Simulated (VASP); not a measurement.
# Pr2F3 (P-3m1) in VASP: a series of runs

Pr2F3 is run at these levels: PBE; tasks: single point.

Program: VASP 6.6.1. These are calculated values, not measurements. Logs are shortened: lines on timing, memory, paths and dates and some standing lists are left out, and cuts for length are marked.

## 1. The cell of the first run

The structure is trigonal, space group P-3m1 (No. 164). Conventional cell: a = 3.998 Å, b = 3.998 Å, c = 6.256 Å, α = 90.00°, β = 90.00°, γ = 120.00°. Pr (site symmetry 3m) has 7 F at 2.40 to 2.78 Å within 3.2 Å. F (site symmetry 3m) has 4 Pr at 2.40 to 2.49 Å and 3 F at 2.94 Å within 3.2 Å. Within 3.7 Å of F (site symmetry -3m) lie 6 Pr at 2.78 Å and 6 F at 3.20 Å.

## 2. Single point, PBE

Input file INCAR:

```
SYSTEM = Pr2F3
PREC     = Accurate       ! precision mode
ENCUT    = 520            ! plane-wave cutoff, eV
EDIFF    = 1E-7           ! SCF threshold, eV
ISMEAR   = 0              ! smearing method
SIGMA    = 0.1            ! smearing width, eV
LREAL    = .FALSE.        ! projectors in reciprocal space
LASPH    = .TRUE.         ! aspherical terms in the spheres
NELM     = 100            ! most SCF steps
ALGO     = Normal         ! electronic algorithm
ISIF     = 2              ! what is computed and relaxed
LWAVE    = .FALSE.        ! write WAVECAR
LCHARG   = .FALSE.        ! write CHGCAR
GGA      = PE             ! functional
NBANDS   = 32             ! bands
```

Input file KPOINTS:

```
regular mesh
0
G
  6 6 4
  0 0 0
```

Input file POSCAR:

```
Pr2F3
1.0
    3.9975832100      0.0000000000      0.0000000000
   -1.9987916100      3.4620086100      0.0000000000
    0.0000000000      0.0000000000      6.2558086300
Pr F
2 3
Direct
    0.6666666700      0.3333333300      0.7521399300
    0.3333333300      0.6666666700      0.2478600700
    0.6666666700      0.3333333300      0.3548371500
    0.3333333300      0.6666666700      0.6451628500
    0.0000000000      0.0000000000      0.0000000000
```

Potentials or basis: VASP PAW PBE potentials, release 64 (Pr, F).

The run is started by

```console
> cat potpaw_PBE.64/Pr/POTCAR potpaw_PBE.64/F/POTCAR > POTCAR
> mpirun -np 1 vasp_std > vasp.out
```

OUTCAR:

```text
SYSTEM = Pr2F3
   PREC = Accurate
   ENCUT = 520
   EDIFF = 1E-7
   ISMEAR = 0
   LREAL = .FALSE.
   LASPH = .TRUE.
   NELM = 100
   ISIF = 2
   GGA = PE

 ion  position               nearest neighbor table
   1  0.667  0.333  0.752-   4 2.40   4 2.40   4 2.40   3 2.49
   2  0.333  0.667  0.248-   3 2.40   3 2.40   3 2.40   4 2.49
   3  0.667  0.333  0.355-   2 2.40   2 2.40   2 2.40   1 2.49
   4  0.333  0.667  0.645-   1 2.40   1 2.40   1 2.40   2 2.49
   5  0.000  0.000  0.000-

  LATTYP: Found a hexagonal cell.
 ALAT       =     3.9975832100
 C/A-ratio  =     1.5648976648

  Lattice vectors:

 A1 = (   3.9975832100,   0.0000000000,   0.0000000000)
 A2 = (  -1.9987916100,   3.4620086100,   0.0000000000)
 A3 = (   0.0000000000,   0.0000000000,   6.2558086300)

Analysis of symmetry for initial positions (statically):
=====================================================================
 Subroutine PRICEL returns:
 Original cell was already a primitive cell.

 Routine SETGRP: Setting up the symmetry group for a
 hexagonal supercell.

 Subroutine GETGRP returns: Found 12 space group operations
 (whereof 12 operations were pure point group operations)
 out of a pool of 24 trial point group operations.

The static configuration has the point symmetry D_3d.

Analysis of symmetry for dynamics (positions and initial velocities):
=====================================================================
 Subroutine PRICEL returns:
 Original cell was already a primitive cell.

 Routine SETGRP: Setting up the symmetry group for a
 hexagonal supercell.

 Subroutine GETGRP returns: Found 12 space group operations
 (whereof 12 operations were pure point group operations)
 out of a pool of 24 trial point group operations.

The dynamic configuration has the point symmetry D_3d.

 Subroutine INISYM returns: Found 12 space group operations
 (whereof 12 operations are pure point group operations),
 and found     1 'primitive' translations

----------------------------------------------------------------------------------------
[... 91 lines left out ...]
   ICHARG =      2    charge: 1-file 2-atom 10-const
   ISPIN  =      1    spin polarized calculation?
   LNONCOLLINEAR =      F non collinear calculations
   LSORBIT =      F    spin-orbit coupling
   LASPH  =      T    aspherical Exc in radial PAW
   ENCUT  =  520.0 eV  38.22 Ry    6.18 a.u.   7.43  7.43 11.63*2*pi/ulx,y,z
   NELM   =    100;   NELMIN=  2; NELMDL= -5     # of ELM steps
   EDIFF  = 0.1E-06   stopping-criterion for ELM
   LREAL  =      F    real-space projection
   EDIFFG = 0.1E-05   stopping-criterion for IOM
   NSW    =      0    number of steps for IOM
   IBRION =     -1    ionic relax: 0-MD 1-quasi-New 2-CG
   NFREE  =      0    steps in history (QN), initial steepest desc. (CG)
   ISIF   =      2    stress and relaxation
   ISYM   =      2    0-nonsym 1-usesym 2-fastsym
   POTIM  = 0.5000    time-step for ionic-motion
   TEBEG  =    0.0;   TEEND  =   0.0 temperature during run
   PSTRESS=    0.0 pullay stress
   NELECT =      47.0000    total number of electrons
   NUPDOWN=      -1.0000    fix difference up-down
   EMIN   =  10.00;   EMAX   =-10.00  energy-range for DOS
   EFERMI =   0.00;   METHOD = LEGACY
   ISMEAR =     0;   SIGMA  =   0.10  broadening in eV -4-tet -1-fermi 0-gaus
   EFERMI_NEDOS =   21; number of points for ismear=-14 and -15
   IALGO  =     38    algorithm
   IMIX   =      4    mixing-type and parameters
     AMIX     =   0.40;   BMIX     =  1.00
     AMIX_MAG =   1.60;   BMIX_MAG =  1.00
  volume/ion in A,a.u.               =      17.32       116.85
  Fermi-wavevector in a.u.,A,eV,Ry     =   1.335481  2.523693 24.266124  1.783510
  Thomas-Fermi vector in A             =   2.464182
   LORBIT       =      0    0 simple, 1 ext, 2 COOP (PROOUT), +10 PAW based schemes
   GGA     = PE    functional components
   LHFCALC =     F    Hartree Fock is set to
   AEXX    =    0.0000 exact exchange contribution
   IVDW    =     0    specifies the selected vdW correction
   LEPSILON=     F    determine dielectric tensor
   LRPA    =     F    only Hartree local field effects (RPA)
 non-spin polarized calculation
 Gauss-broadening in eV      SIGMA  =   0.10
  energy-cutoff  :      520.00
  volume of cell :       86.58
 maximum number of plane-waves:      2376
 NGX is ok and might be reduce to    30
   NGX = 15   NGY = 15   NGZ = 23

 number of electron      47.0000008 magnetization

 Free energy of the ion-electron system (eV)
  ---------------------------------------------------
  ext. energy  EPLUGINS =         0.00000000
  ---------------------------------------------------
  free energy    TOTEN  =       -29.24276935 eV

  energy without entropy =      -29.08238101  energy(sigma->0) =      -29.16257518

 E-fermi :   7.5503     XC(G=0): -10.3985

 val. band max:        7.5427621113   @ k =   0.1667  -0.0000   0.0000
 cond. band min:       7.5509987229   @ k =   0.3333   0.1667   0.2500
 fundamental gap:      0.0082366116
 Fermi energy:         7.5502904147

 k-point     1 :       0.0000    0.0000    0.0000
  band No.  band energies     occupation
      1     -29.1625      2.00000
      2     -29.0191      2.00000
      3     -19.6646      2.00000
      4     -19.4844      2.00000
      5     -18.5537      2.00000
      6     -11.3383      2.00000
[... 829 lines left out ...]
     31       7.8494      0.00002
     32       7.8594      0.00001

------------------------ aborting loop because EDIFF is reached ----------------------------------------

  FORCE on cell =-STRESS in cart. coord.  units (eV):
  Direction    XX          YY          ZZ          XY          YZ          ZX
  --------------------------------------------------------------------------------------
  -------------------------------------------------------------------------------------
  Total       -0.1587053     -0.1587053      0.8789076      0.0000000      0.0000000     -0.0000000
  in kB       -2.9369257     -2.9369257     16.2646490      0.0000000      0.0000000     -0.0000000
  external PRESSURE =       3.4635992 kB  Pullay stress =       0.0000000 kB

 VOLUME and BASIS-vectors are now :
 -----------------------------------------------------------------------------
  energy-cutoff  :      520.00
  volume of cell :       86.58
      direct lattice vectors                 reciprocal lattice vectors
     3.997583210  0.000000000  0.000000000     0.250151141  0.144424829  0.000000000
    -1.998791610  3.462008610  0.000000000     0.000000000  0.288849657  0.000000000
     0.000000000  0.000000000  6.255808630     0.000000000  0.000000000  0.159851437

 POSITION                                       TOTAL-FORCE (eV/Angst)
 -----------------------------------------------------------------------------------
      1.99879      1.15400      4.70524        -0.000000     -0.000000      0.368548
     -0.00000      2.30801      1.55057        -0.000000      0.000000     -0.368548
      1.99879      1.15400      2.21979        -0.000000      0.000000      0.077653
     -0.00000      2.30801      4.03602         0.000000      0.000000     -0.077653
      0.00000      0.00000      0.00000         0.000000      0.000000      0.000000
 -----------------------------------------------------------------------------------
    total drift:                                0.000000      0.000000      0.000000

  FREE ENERGIE OF THE ION-ELECTRON SYSTEM (eV)
  ---------------------------------------------------
  free  energy   TOTEN  =       -29.2427693550 eV

  energy  without entropy=      -29.0823810105  energy(sigma->0) =      -29.16257518
```

OSZICAR:

```text
N       E                     dE             d eps       ncg     rms          rms(c)
DAV:   1     0.635170263135E+03    0.63517E+03   -0.18447E+04  1728   0.306E+03
DAV:   2     0.128997582221E+03   -0.50617E+03   -0.47774E+03  2024   0.497E+02
DAV:   3    -0.146416298180E+02   -0.14364E+03   -0.13963E+03  2680   0.284E+02
[... 31 lines left out ...]
DAV:  35    -0.292427689444E+02   -0.27563E-06   -0.20505E-06  1392   0.305E-03    0.204E-03
DAV:  36    -0.292427691006E+02   -0.15614E-06   -0.18170E-06  1368   0.353E-03    0.118E-03
DAV:  37    -0.292427691862E+02   -0.85621E-07   -0.12411E-06  1328   0.334E-03    0.723E-04
DAV:  38    -0.292427692686E+02   -0.82352E-07   -0.10634E-06  1344   0.308E-03    0.764E-04
DAV:  39    -0.292427693550E+02   -0.86442E-07   -0.88458E-07  1344   0.275E-03
   1 F= -.29242769E+02 E0= -.29162575E+02  d E =-.160388E+00
```

It took 2.2 min on 1 thread of Intel Xeon 6975P-C (Granite Rapids), shared host; peak memory 0.22 GiB.

Results:

```
Free energy   : -29.2428 eV
Pressure      : 0.3 GPa
Largest force : 0.369 eV/Å
```

Forces in eV/Å, atoms in the order of the input:
```
Pr   0.000  0.000  0.369
Pr   0.000  0.000 -0.369
F    0.000  0.000  0.078
F    0.000  0.000 -0.078
F    0.000  0.000  0.000
```

Caveat: spin-orbit coupling is left out, which moves the levels of the heavy elements; an odd number of electrons without spin polarisation forces a metal; a magnetic or distorted state may lie lower; the run has no spin polarisation; without U or exact exchange the f levels are misplaced, which can close gaps and shift moments and volumes. Spin polarisation is off, so any magnetic state and its effect on volume and gap are missing.

## 3. Single point, PBE

This run uses another cell than the first one, of 17.59 Å³/atom, 1.016 times its volume.

Input file INCAR:

```
PREC = Accurate
ENCUT = 520
EDIFF = 1E-6
ISMEAR = 0
SIGMA = 0.1
LREAL = False
LASPH = True
NELM = 60
ALGO = Normal
ISIF = 2
LWAVE = False
LCHARG = False
GGA = PE
NBANDS = 32
```

Input file KPOINTS:

```
Automatic mesh
0
Gamma
  6 6 4
```

Input file POSCAR:

```
Pr2F3
1.0
    3.8285448601      0.0000000028      0.0000000000
   -1.9142724325      3.3156171070      0.0000000000
    0.0000000000      0.0000000000      6.9288663759
Pr F
2 3
Direct
    0.6666666667      0.3333333333      0.7844584518
    0.3333333333      0.6666666667      0.2155415482
    0.6666666667      0.3333333333      0.3963481110
    0.3333333333      0.6666666667      0.6036518890
    0.0000000000      0.0000000000      0.0000000000
```

Potentials or basis: VASP PAW PBE potentials, release 64 (Pr, F).

The run is started by

```console
> cat potpaw_PBE.64/Pr/POTCAR potpaw_PBE.64/F/POTCAR > POTCAR
> mpirun -np 1 vasp_std > vasp.out
```

Run time: 2.2 min. Hardware: 1 thread of Intel Xeon 6975P-C (Granite Rapids), shared host; peak memory 0.24 GiB.

It converged, with:

| Item | Value |
| --- | --- |
| Free energy | -29.4865 eV |
| Pressure | -5.9 GPa |
| Largest force | 0.435 eV/Å |

Forces in eV/Å, atoms in the order of the input:
```
Pr   0.000  0.000 -0.160
Pr   0.000  0.000  0.160
F    0.000  0.000 -0.435
F    0.000  0.000  0.435
F    0.000  0.000  0.000
```

Stress tensor (GPa, compression positive):
```
-5.94  0.00  0.00
 0.00 -5.94  0.00
 0.00  0.00 -5.72
```

Levels at points of the mesh, in eV from the Fermi level:
| k point | band 20 | band 21 | band 22 | band 23 | band 24 | band 25 | band 26 | band 27 |
| --- | --- | --- | --- | --- | --- | --- | --- | --- |
| (0.00, 0.00, 0.00) | -6.78 | -0.92 | -0.29 | -0.23 | 0.03 | 0.03 | 0.18 | 0.20 |
| (0.50, 0.00, 0.00) | -6.54 | -1.20 | -0.12 | -0.06 | 0.00 | 0.03 | 0.09 | 0.11 |
| (0.00, 0.00, 0.50) | -6.92 | -0.32 | -0.30 | 0.03 | 0.03 | 0.10 | 0.14 | 0.22 |
| (0.50, 0.00, 0.50) | -6.50 | -0.95 | -0.09 | -0.04 | -0.02 | 0.02 | 0.06 | 0.09 |

Caveat: spin-orbit coupling is left out, which moves the levels of the heavy elements; an odd number of electrons without spin polarisation forces a metal; a magnetic or distorted state may lie lower; the run has no spin polarisation; without U or exact exchange the f levels are misplaced, which can close gaps and shift moments and volumes. Spin polarisation is off, so any magnetic state and its effect on volume and gap are missing.
